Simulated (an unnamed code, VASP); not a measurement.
# Two plane-wave programs on Pd

```
Pd
1.0
     2.75310    0.00000    0.00000
    -1.37655    2.38426    0.00000
     0.00000    0.00000    9.10900
Pd
4
Direct
  0.00000 0.00000 0.00000
  0.33333 0.66667 0.25000
  0.00000 0.00000 0.50000
  0.66667 0.33333 0.75000
```

Alike in both runs: functional r2SCAN; k mesh 18 × 18 × 6; occupations gaussian, width 0.1 eV; no spin polarisation.

The unnamed code relaxed the structure, and its values are those at the end. VASP's run is a single point on that final structure, the one shown.

|  | VASP | unnamed code |
| --- | --- | --- |
| version | VASP 6.6.1 | unnamed code |
| potentials or method | VASP PAW PBE potentials, release 64 (Pd) | scalar-relativistic, plane waves, PAW |
| plane-wave cutoff (eV) | 520 | 500 |
| valence electrons in the cell | 40 | 72 |

|  | VASP | unnamed code | unnamed code less VASP |
| --- | --- | --- | --- |
| gap on the k mesh at the Fermi level (eV) | none | none | - |
| pressure (GPa) | 0.7 | 0.0 | -0.68 |

VASP's potentials were made for PBE, not for r2SCAN. A gap of «none» marks a metal or a gap that the smearing closes. With one functional, cell and mesh, what is left measures potentials, basis and numerics. VASP's potentials hold 40 valence electrons a cell and the unnamed code's 72, so a difference there can come from the potentials and not from the codes.

Run times:

|  | unnamed code | VASP |
| --- | --- | --- |
| wall time | 5.2 min | not given |
| run on | 1 thread | 1 core |
| processor | Intel Xeon at 2.5 GHz (Skylake/Cascade Lake) | Intel Xeon 6975P-C (Granite Rapids) |
| launch command | `dft run input.yaml --threads 1 --pin off --max-ram 2560MiB --backend cpu --events-out ev --progress --plain --runs-dir out` | `mpirun -np 1 vasp_std > vasp.out` |

Each time is that of a single run on a shared host, so it is rough. The unnamed code's time covers its whole relaxation, of 4 steps. The unnamed code was a development build. These times show the scale of the cost.
